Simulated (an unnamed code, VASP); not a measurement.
# One calculation of Fe, two programs

```
Fe
1.0
     0.00000    1.78450    1.78450
     3.56900    0.00000    3.56900
     1.78450    1.78450    0.00000
Fe
2
Direct
  0.00000 0.00000 0.00000
  0.00000 0.50000 0.00000
```

Alike in both runs: task single point; functional r2SCAN; k mesh 12 × 6 × 12; occupations fermi-dirac, width 0.1 eV; collinear spin.

```csv
,VASP,unnamed code
version,VASP 6.6.1,unnamed code
potentials or method,"VASP PAW PBE potentials, release 64 (Fe)","PAW, plane waves, scalar-relativistic"
plane-wave cutoff (eV),520,500
valence electrons in the cell,16,32
```

|  | VASP | unnamed code | unnamed code less VASP |
| --- | --- | --- | --- |
| pressure (GPa) | 12.5 | 12.8 | +0.35 |
| net moment per atom (μB) | 2.73 | 2.74 | +0.003 |
| size of the moment on the site where the two differ most (μB) | 2.77 | 2.84 | +0.074 |

VASP's potentials were made for PBE, not for r2SCAN. Site moments also hang on the region over which each program counts them. VASP's potentials hold 16 valence electrons a cell and the unnamed code's 32, so a difference there can come from the potentials and not from the codes. The unnamed code's warnings: no starting moments.
